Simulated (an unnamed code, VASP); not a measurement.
**Two plane-wave programs on MoS2**

```
S Mo
1.0
     3.19084    0.00000    0.00000
    -1.59542    2.76335    0.00000
     0.00000    0.00000   25.92000
S Mo
2 1
Direct
  0.66667 0.33333 0.29244
  0.66667 0.33333 0.41103
  0.33333 0.66667 0.35179
```

Alike in both runs: task single point; functional PBEsol; dispersion D3(BJ); k mesh 12 × 12 × 1; occupations gaussian, width 0.04 eV; no spin polarisation.

|  | VASP | unnamed code |
| --- | --- | --- |
| version | VASP 6.6.1 | unnamed code |
| potentials or method | VASP PAW PBE potentials, release 64 (S, Mo_sv), cutoff 400 eV | scalar-relativistic, plane waves, PAW |
| valence electrons in the cell | 26 | 26 |

```csv
,VASP,unnamed code,unnamed code less VASP
gap on the k mesh at the Fermi level (eV),1.46,1.45,-0.012
least direct gap on the mesh (eV),1.62,1.61,-0.004
rms of the force components (eV/Å),0.028,0.027,-0.0011
```

VASP's potentials were made for PBE, not for PBEsol, and the unnamed code warns of the same on its side.

Cost of the runs:

|  | VASP | unnamed code |
| --- | --- | --- |
| wall time | not given | 6.3 s |
| run on | 1 core | 2 threads |
| processor | Intel Xeon 8259CL | AMD EPYC 7R43 (Zen 3) |
| launch command | `mpirun -np 1 vasp_std > vasp.out` | `dft run input.yaml --threads 2 --pin off --max-ram 5120MiB --backend cpu --events-out ev --progress --plain --runs-dir out` |

Each run was timed once on a host shared with other jobs, which can slow it. A time includes anything else that the run computed. The unnamed code was a development build. These times show the scale of the cost.
